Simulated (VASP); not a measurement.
# Ga2SnTe2 (P4/mmm) in VASP: a series of runs

The runs below take Ga2SnTe2 through relaxation of cell and atoms, single point, with PBE.

All numbers are computed with VASP 6.6.1; they aren't measurements. Logs are shortened: lines on timing, memory, paths and dates and some standing lists are left out, and cuts for length are marked.

## 1. The cell of the first run

Symmetry: P4/mmm, No. 123, tetragonal system. Conventional cell: a = 4.770 Å, b = 4.770 Å, c = 6.470 Å, α = 90.00°, β = 90.00°, γ = 90.00°. Ga (site symmetry mmm) has 4 Te at 2.92 Å and 4 Ga at 3.37 Å within 3.8 Å. Sn (site symmetry 4/mmm) has 8 Te at 3.71 Å and 8 Ga at 4.02 Å and 4 Sn at 4.77 Å within 4.9 Å. Within 3.8 Å of Te (site symmetry 4mm) lie 4 Ga at 2.92 Å and 2 Te at 3.11 to 3.36 Å and 4 Sn at 3.71 Å.

The cell was generated, and may not be a known phase.

## 2. Relaxation of cell and atoms, PBE

Contents of INCAR:

```
SYSTEM = Ga2SnTe2
  ALGO = Fast
  EDIFF = 1E-6
  EDIFFG = -0.04
  ENCUT = 600
  GGA = PE
  IBRION = 2
  ISIF = 3
  ISMEAR = 0
  LASPH = .True.
  LCHARG = .False.
  LREAL = .False.
  LWAVE = .False.
  NELM = 60
  NSW = 90
  PREC = Accurate
  SIGMA = 0.1
```

Contents of KPOINTS:

```
k-points
0
Gamma
  4 4 4
  0 0 0
```

Contents of POSCAR:

```
Ga2SnTe2
1.0
    4.7695199200      0.0000000000      0.0000000000
    0.0000000000      4.7695199200      0.0000000000
    0.0000000000      0.0000000000      6.4697133400
Ga Sn Te
2 1 2
Direct
    0.0000000000      0.5000000000      0.5000000000
    0.5000000000      0.0000000000      0.5000000000
    0.0000000000      0.0000000000      0.0000000000
    0.5000000000      0.5000000000      0.2399999900
    0.5000000000      0.5000000000      0.7600000100
```

Potentials or basis: VASP PAW PBE potentials, release 64 (Ga_d, Sn_d, Te).

Run with:

```bash
cat potpaw_PBE.64/Ga_d/POTCAR potpaw_PBE.64/Sn_d/POTCAR potpaw_PBE.64/Te/POTCAR > POTCAR
mpirun -np 1 vasp_std > vasp.out
```

OUTCAR:

```text
SYSTEM = Ga2SnTe2
   EDIFF = 1E-6
   EDIFFG = -0.04
   ENCUT = 600
   GGA = PE
   IBRION = 2
   ISIF = 3
   ISMEAR = 0
   LASPH = .True.
   LREAL = .False.
   NELM = 60
   NSW = 90
   PREC = Accurate

 ion  position               nearest neighbor table
   1  0.000  0.500  0.500-   4 2.92   5 2.92   4 2.92   5 2.92
   2  0.500  0.000  0.500-   4 2.92   5 2.92   4 2.92   5 2.92
   3  0.000  0.000  0.000-   4 3.71   5 3.71   4 3.71   5 3.71   4 3.71   5 3.71   4 3.71   5 3.71

   4  0.500  0.500  0.240-   1 2.92   2 2.92   2 2.92   1 2.92   5 3.11   5 3.36   3 3.71   3 3.71
                             3 3.71   3 3.71
   5  0.500  0.500  0.760-   1 2.92   2 2.92   2 2.92   1 2.92   4 3.11   4 3.36   3 3.71   3 3.71
                             3 3.71   3 3.71

  LATTYP: Found a simple tetragonal cell.
 ALAT       =     4.7695199200
 C/A-ratio  =     1.3564705565

  Lattice vectors:

 A1 = (   4.7695199200,   0.0000000000,   0.0000000000)
 A2 = (   0.0000000000,   4.7695199200,   0.0000000000)
 A3 = (   0.0000000000,   0.0000000000,   6.4697133400)

Analysis of symmetry for initial positions (statically):
=====================================================================
 Subroutine PRICEL returns:
 Original cell was already a primitive cell.

 Routine SETGRP: Setting up the symmetry group for a
 simple tetragonal supercell.

 Subroutine GETGRP returns: Found 16 space group operations
 (whereof 16 operations were pure point group operations)
 out of a pool of 16 trial point group operations.

The static configuration has the point symmetry D_4h.

Analysis of symmetry for dynamics (positions and initial velocities):
=====================================================================
 Subroutine PRICEL returns:
 Original cell was already a primitive cell.

 Routine SETGRP: Setting up the symmetry group for a
 simple tetragonal supercell.

 Subroutine GETGRP returns: Found 16 space group operations
 (whereof 16 operations were pure point group operations)
 out of a pool of 16 trial point group operations.

The dynamic configuration has the point symmetry D_4h.

 Subroutine INISYM returns: Found 16 space group operations
 (whereof 16 operations are pure point group operations),
 and found     1 'primitive' translations

----------------------------------------------------------------------------------------

                                     Primitive cell

  volume of cell :     147.1751

  direct lattice vectors                    reciprocal lattice vectors
     4.769519920  0.000000000  0.000000000     0.209664708  0.000000000  0.000000000
     0.000000000  4.769519920  0.000000000     0.000000000  0.209664708  0.000000000
     0.000000000  0.000000000  6.469713340     0.000000000  0.000000000  0.154566354

  length of vectors
     4.769519920  4.769519920  6.469713340     0.209664708  0.209664708  0.154566354

  position of ions in fractional coordinates (direct lattice)
     0.000000000  0.500000000  0.500000000
     0.500000000  0.000000000  0.500000000
     0.000000000  0.000000000  0.000000000
     0.500000000  0.500000000  0.239999990
     0.500000000  0.500000000  0.760000010

  ion indices of the primitive-cell ions
   primitive index   ion index
                 1           1
                 2           2
                 3           3
                 4           4
                 5           5

----------------------------------------------------------------------------------------

 KPOINTS: k-points

Automatic generation of k-mesh.
 Grid dimensions read from file:
 generate k-points for:    4    4    4

 Generating k-lattice:

  Cartesian coordinates                     Fractional coordinates (reciprocal lattice)
     0.052416177  0.000000000  0.000000000     0.250000000  0.000000000  0.000000000
     0.000000000  0.052416177  0.000000000     0.000000000  0.250000000  0.000000000
     0.000000000  0.000000000  0.038641588     0.000000000  0.000000000  0.250000000

  Length of vectors
     0.052416177  0.052416177  0.038641588

  Shift w.r.t. Gamma in fractional coordinates (k-lattice)
     0.000000000  0.000000000  0.000000000

 Subroutine IBZKPT returns following result:
 ===========================================

 Found     18 irreducible k-points:

 Following reciprocal coordinates:
            Coordinates               Weight
  0.000000  0.000000  0.000000      1.000000
  0.250000  0.000000  0.000000      4.000000
  0.500000  0.000000  0.000000      2.000000
  0.250000  0.250000  0.000000      4.000000
  0.500000  0.250000  0.000000      4.000000
  0.500000  0.500000  0.000000      1.000000
[... 10 lines left out ...]
  0.500000  0.250000  0.500000      4.000000
  0.500000  0.500000  0.500000      1.000000
   k-points           NKPTS =     18   k-points in BZ     NKDIM =     18   number of bands    NBANDS=     31
   number of dos      NEDOS =    301   number of ions     NIONS =      5
   total plane-waves  NPLWV =  86400
   dimension x,y,z NGX =    40 NGY =   40 NGZ =   54
   dimension x,y,z NGXF=    80 NGYF=   80 NGZF=  108
   ions per type =               2   1   2
   NGX,Y,Z   is equivalent  to a cutoff of  13.94, 13.94, 13.88 a.u.
   NGXF,Y,Z  is equivalent  to a cutoff of  27.88, 27.88, 27.75 a.u.
 SYSTEM =  Ga2SnTe2
   PREC   = accura    normal or accurate (medium, high low for compatibility)
   ISTART =      0    job   : 0-new  1-cont  2-samecut
   ICHARG =      2    charge: 1-file 2-atom 10-const
   ISPIN  =      1    spin polarized calculation?
   LNONCOLLINEAR =      F non collinear calculations
   LSORBIT =      F    spin-orbit coupling
   LASPH  =      T    aspherical Exc in radial PAW
   ENCUT  =  600.0 eV  44.10 Ry    6.64 a.u.   9.53  9.53 12.92*2*pi/ulx,y,z
   NELM   =     60;   NELMIN=  2; NELMDL= -5     # of ELM steps
   EDIFF  = 0.1E-05   stopping-criterion for ELM
   LREAL  =      F    real-space projection
   EDIFFG = -.4E-01   stopping-criterion for IOM
   NSW    =     90    number of steps for IOM
   IBRION =      2    ionic relax: 0-MD 1-quasi-New 2-CG
   NFREE  =      1    steps in history (QN), initial steepest desc. (CG)
   ISIF   =      3    stress and relaxation
   ISYM   =      2    0-nonsym 1-usesym 2-fastsym
   POTIM  = 0.5000    time-step for ionic-motion
   TEBEG  =    0.0;   TEEND  =   0.0 temperature during run
   PSTRESS=    0.0 pullay stress
   NELECT =      52.0000    total number of electrons
   NUPDOWN=      -1.0000    fix difference up-down
   EMIN   =  10.00;   EMAX   =-10.00  energy-range for DOS
   EFERMI =   0.00;   METHOD = LEGACY
   ISMEAR =     0;   SIGMA  =   0.10  broadening in eV -4-tet -1-fermi 0-gaus
   EFERMI_NEDOS =   21; number of points for ismear=-14 and -15
   IALGO  =     68    algorithm
   IMIX   =      4    mixing-type and parameters
     AMIX     =   0.40;   BMIX     =  1.00
     AMIX_MAG =   1.60;   BMIX_MAG =  1.00
  volume/ion in A,a.u.               =      29.44       198.64
  Fermi-wavevector in a.u.,A,eV,Ry     =   1.157349  2.187073 18.224427  1.339458
  Thomas-Fermi vector in A             =   2.293962
   LORBIT       =      0    0 simple, 1 ext, 2 COOP (PROOUT), +10 PAW based schemes
   GGA     = PE    functional components
   LHFCALC =     F    Hartree Fock is set to
   AEXX    =    0.0000 exact exchange contribution
   IVDW    =     0    specifies the selected vdW correction
   LEPSILON=     F    determine dielectric tensor
   LRPA    =     F    only Hartree local field effects (RPA)
 conjugate gradient relaxation of ions
 non-spin polarized calculation
 RMM-DIIS sequential band-by-band and
 Gauss-broadening in eV      SIGMA  =   0.10
  energy-cutoff  :      600.00
  volume of cell :      147.18
 maximum number of plane-waves:      4946
 NGX is ok and might be reduce to    40

--------------------------------------- Ionic step        1  -------------------------------------------

 number of electron      52.0000033 magnetization

 Free energy of the ion-electron system (eV)
  ---------------------------------------------------
  ext. energy  EPLUGINS =         0.00000000
  ---------------------------------------------------
  free energy    TOTEN  =       -14.52636305 eV

  energy without entropy =      -14.50824104  energy(sigma->0) =      -14.51730204

------------------------ aborting loop because EDIFF is reached ----------------------------------------

  FORCE on cell =-STRESS in cart. coord.  units (eV):
  Direction    XX          YY          ZZ          XY          YZ          ZX
  --------------------------------------------------------------------------------------
  -------------------------------------------------------------------------------------
  Total       -1.1679734     -1.1679734      5.9947352      0.0000000      0.0000000     -0.0000000
  in kB      -12.7147894    -12.7147894     65.2598719      0.0000000      0.0000000     -0.0000000
  external PRESSURE =      13.2767644 kB  Pullay stress =       0.0000000 kB
[... 98 lines left out ...]
  FREE ENERGIE OF THE ION-ELECTRON SYSTEM (eV)
  ---------------------------------------------------
  free  energy   TOTEN  =       -15.2838860477 eV

  energy  without entropy=      -15.2740209651  energy(sigma->0) =      -15.27895351

 E-fermi :   4.5798     XC(G=0):  -9.2342

 val. band max:        4.4822379999   @ k =   0.0000   0.0000   0.5000
 cond. band min:       4.6069080405   @ k =   0.2500   0.2500   0.0000
 fundamental gap:      0.1246700405
 Fermi energy:         4.5798054591

 k-point     1 :       0.0000    0.0000    0.0000
  band No.  band energies     occupation
      1     -17.2160      2.00000
      2     -17.2058      2.00000
      3     -17.2015      2.00000
      4     -17.1962      2.00000
      5     -17.1962      2.00000
      6     -10.0493      2.00000
[... 601 lines left out ...]
     30       5.5470      0.00000
     31       9.0803      0.00000

[... ionic steps 4 to 10 ...]

--------------------------------------- Ionic step       11  -------------------------------------------

 number of electron      52.0000001 magnetization

------------------------ aborting loop because EDIFF is reached ----------------------------------------

  FORCE on cell =-STRESS in cart. coord.  units (eV):
  Direction    XX          YY          ZZ          XY          YZ          ZX
  --------------------------------------------------------------------------------------
  -------------------------------------------------------------------------------------
  Total        0.1061277      0.1061277      0.5657325      0.0000000      0.0000000      0.0000000
  in kB        1.2547135      1.2547135      6.6884710      0.0000000      0.0000000      0.0000000
  external PRESSURE =       3.0659660 kB  Pullay stress =       0.0000000 kB
[... 63 lines left out ...]
  energy  without entropy=      -16.0834756391  energy(sigma->0) =      -16.08912192

--------------------------------------- Ionic step       13  -------------------------------------------

 number of electron      51.9999985 magnetization

 Free energy of the ion-electron system (eV)
  ---------------------------------------------------
  ext. energy  EPLUGINS =         0.00000000
  ---------------------------------------------------
  free energy    TOTEN  =       -16.09678877 eV

  energy without entropy =      -16.08518351  energy(sigma->0) =      -16.09098614

 E-fermi :   5.7497     XC(G=0):  -9.7814

 val. band max:        5.7368509694   @ k =   0.5000   0.2500   0.0000
 cond. band min:       5.7571977558   @ k =   0.5000   0.5000   0.0000
 fundamental gap:      0.0203467864
 Fermi energy:         5.7497164847

 k-point     1 :       0.0000    0.0000    0.0000
  band No.  band energies     occupation
      1     -15.9676      2.00000
      2     -15.9497      2.00000
      3     -15.9472      2.00000
      4     -15.9407      2.00000
      5     -15.9407      2.00000
      6      -8.9412      2.00000
[... 633 lines left out ...]
  FREE ENERGIE OF THE ION-ELECTRON SYSTEM (eV)
  ---------------------------------------------------
  free  energy   TOTEN  =       -16.0967887687 eV

  energy  without entropy=      -16.0851835107  energy(sigma->0) =      -16.09098614

 reached required accuracy - stopping structural energy minimisation
```

It took 8.6 min on 1 thread of Intel Xeon 6975P-C (Granite Rapids), shared host; peak memory 0.37 GiB.

Results:

| Quantity | Value |
| --- | --- |
| Free energy | -16.0968 eV |
| Relaxed volume | 27.40 Å³/atom |
| Relaxed cell | a = 4.138 Å, b = 4.138 Å, c = 8.001 Å, α = 90.00°, β = 90.00°, γ = 90.00° |
| Space group after relaxing (to 0.1 Å) | P4/mmm (No. 123) |
| Energy gained by relaxing | 314.1 meV/atom |
| Ionic steps | 13 |
| Pressure after relaxing | -0.1 GPa |
| Largest force after relaxing | 0.012 eV/Å |
| Band gap on the k mesh | zero (bands 26 and 27 overlap by 2.17 eV) |

Forces on the atoms (eV/Å):
```
Ga   0.000  0.000  0.000
Ga   0.000  0.000  0.000
Sn   0.000  0.000  0.000
Te   0.000  0.000  0.012
Te   0.000  0.000 -0.012
```

Step by step:
```
step  energy change (eV)  largest force (eV/Å)  pressure (GPa)  volume (Å³)
   1              0.0000                1.4472            1.33       147.18
   2             -0.5002                0.8368           -1.19       152.20
   3             -0.7575                0.3668           -2.50       156.44
   4             -0.9684                0.3326           -4.05       164.12
   5             -1.2954                0.3903           -3.13       154.86
   6             -1.3722                0.4512           -2.30       149.82
   7             -1.3814                0.4740           -1.91       147.77
   8             -1.4579                0.5074           -1.02       143.05
   9             -1.4935                0.5199            0.25       137.69
  10             -1.5250                0.4264            0.17       137.15
  11             -1.5683                0.0293            0.31       135.52
  12             -1.5684                0.0014            0.28       135.61
  13             -1.5704                0.0122           -0.13       137.02
```

Final structure:
```
Ga Sn Te
1.0
     4.13837    0.00000    0.00000
     0.00000    4.13837    0.00000
     0.00000    0.00000    8.00084
Ga Sn Te
2 1 2
Direct
  0.00000 0.50000 0.50000
  0.50000 0.00000 0.50000
  0.00000 0.00000 0.00000
  0.50000 0.50000 0.21446
  0.50000 0.50000 0.78554
```

Levels at points of the mesh, in eV from the Fermi level:
| k point | band 23 | band 24 | band 25 | band 26 | band 27 | band 28 | band 29 | band 30 |
| --- | --- | --- | --- | --- | --- | --- | --- | --- |
| (0.00, 0.00, 0.00) | -1.11 | -0.61 | -0.61 | -0.55 | 0.67 | 0.77 | 0.77 | 3.22 |
| (0.50, 0.00, 0.00) | -1.28 | -0.98 | -0.24 | 0.08 | 1.71 | 2.00 | 2.16 | 3.16 |
| (0.50, 0.50, 0.00) | -3.12 | -3.03 | -3.03 | -1.98 | -0.10 | 0.01 | 1.70 | 3.23 |
| (0.00, 0.00, 0.50) | -1.64 | -1.64 | -1.10 | -0.34 | 2.10 | 2.10 | 2.51 | 2.71 |
| (0.50, 0.00, 0.50) | -2.09 | -0.87 | -0.83 | 0.80 | 1.19 | 1.83 | 2.90 | 2.92 |
| (0.50, 0.50, 0.50) | -3.26 | -2.69 | -2.25 | -0.80 | -0.80 | 0.50 | 0.50 | 0.75 |

Caveat: a cell axis changed by over 15 % at a fixed basis, so the end point is rough; spin-orbit coupling is left out, which moves the levels of the heavy elements.

(Part 1 of 2 ends here.)

The gap in the log of VASP goes by the Fermi energy; the results here count the filled bands.